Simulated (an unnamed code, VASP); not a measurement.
# Ta6N5: VASP beside the unnamed code

Contents of POSCAR:

```
Ta6N5
1.0
    3.1088180367      0.0000000000      0.0000000000
   -1.5544090183      2.6923153955      0.0000000000
    0.0000000000      0.0000000000     27.6916964884
Ta N
6 5
Direct
    0.3333333333      0.6666666667      0.2708393111
    0.0000000000      0.0000000000      0.3625035867
    0.6666666667      0.3333333333      0.4541678622
    0.3333333333      0.6666666667      0.5458321378
    0.0000000000      0.0000000000      0.6374964133
    0.6666666667      0.3333333333      0.7291606889
    0.6666666667      0.3333333333      0.3166714489
    0.3333333333      0.6666666667      0.4083357244
    0.0000000000      0.0000000000      0.5000000000
    0.6666666667      0.3333333333      0.5916642756
    0.3333333333      0.6666666667      0.6833285511
```

Contents of INCAR.step1:

```
SYSTEM = Ta6N5
PREC = Accurate
ENCUT = 520
ISMEAR = 0
SIGMA = 0.1
LREAL = .False.
LASPH = .True.
NELM = 60
LDIPOL = .True.
IDIPOL = 3
DIPOL = 0.5 0.5 0.500
NBANDS = 56
GGA = PE
ALGO = Normal
EDIFF = 1E-4
LWAVE = .True.
LCHARG = .False.
```

Contents of INCAR.step2:

```
SYSTEM = Ta6N5
PREC = Accurate
ENCUT = 520
EDIFF = 1E-6
ISMEAR = 0
SIGMA = 0.1
LREAL = .False.
LASPH = .True.
NELM = 60
ALGO = Normal
ISIF = 2
LWAVE = .False.
LCHARG = .False.
LDIPOL = .True.
IDIPOL = 3
DIPOL = 0.5 0.5 0.500
METAGGA = R2SCAN
LMIXTAU = .True.
NBANDS = 56
ISTART = 1
```

File KPOINTS:

```
regular mesh
0
Gamma
  12 12 1
  0 0 0
```

Input for the unnamed code:

```yaml
crystal:
  lattice:
    - [3.1088180367, 0.0, 0.0]
    - [-1.5544090183, 2.6923153955, 0.0]
    - [0.0, 0.0, 27.6916964884]
  atoms:
    - { symbol: Ta, position: [0.3333333333, 0.6666666667, 0.2708393111] }
    - { symbol: "N", position: [0.6666666667, 0.3333333333, 0.3166714489] }
    - { symbol: Ta, position: [0.0, 0.0, 0.3625035867] }
    - { symbol: "N", position: [0.3333333333, 0.6666666667, 0.4083357244] }
    - { symbol: Ta, position: [0.6666666667, 0.3333333333, 0.4541678622] }
    - { symbol: "N", position: [0.0, 0.0, 0.5] }
    - { symbol: Ta, position: [0.3333333333, 0.6666666667, 0.5458321378] }
    - { symbol: "N", position: [0.6666666667, 0.3333333333, 0.5916642756] }
    - { symbol: Ta, position: [0.0, 0.0, 0.6374964133] }
    - { symbol: "N", position: [0.3333333333, 0.6666666667, 0.6833285511] }
    - { symbol: Ta, position: [0.6666666667, 0.3333333333, 0.7291606889] }
basis:
  ecutwfc: 500
kpoints:
  mp_grid: { grid: [12, 12, 1] }
hamiltonian:
  xc: r2scan
scf:
  occupations: { method: gaussian, width: 0.1 }
output:
  forces: true
  stress: true
  eigenvalues: true
  write_density: true
  write_potential: true
  elf: true
  volumetric_format: npy
efield:
  axis: 3
  dipole_correction: true
  ramp_width: 0.04
```

Alike in both runs: task single point; functional r2SCAN; k mesh 12 × 12 × 1; occupations gaussian, width 0.1 eV; no spin polarisation.

|  | VASP | unnamed code |
| --- | --- | --- |
| version | VASP 6.6.1 | unnamed code |
| potentials or method | VASP PAW PBE potentials, release 64 (Ta_pv, N) | scalar-relativistic, plane waves, PAW |
| plane-wave cutoff (eV) | 520 | 500 |
| valence electrons in the cell | 91 | 103 |

|  | VASP | unnamed code | unnamed code less VASP |
| --- | --- | --- | --- |
| gap on the k mesh at the Fermi level (eV) | none | none | - |
| rms of the force components (eV/Å) | 0.185 | 0.195 | +0.0104 |

VASP's potentials were made for PBE, not for r2SCAN. A gap of «none» marks a metal or a gap that the smearing closes. VASP's potentials hold 91 valence electrons a cell and the unnamed code's 103, so a difference there can come from the potentials and not from the codes. The unnamed code's warnings: xc potential rough in thin density.

Neither program's run includes spin-orbit coupling.

Time and hardware:

- unnamed code: 75 s of wall time on 1 thread of an Arm Neoverse V2, started by `dft run input.yaml --threads 1 --pin off --max-ram 2560MiB --backend cpu --events-out ev --progress --plain --runs-dir out`.

Each run was timed once on a shared host, so it is rough. A time includes anything else that the run computed. The unnamed code was a development build. These times show the scale of the cost.
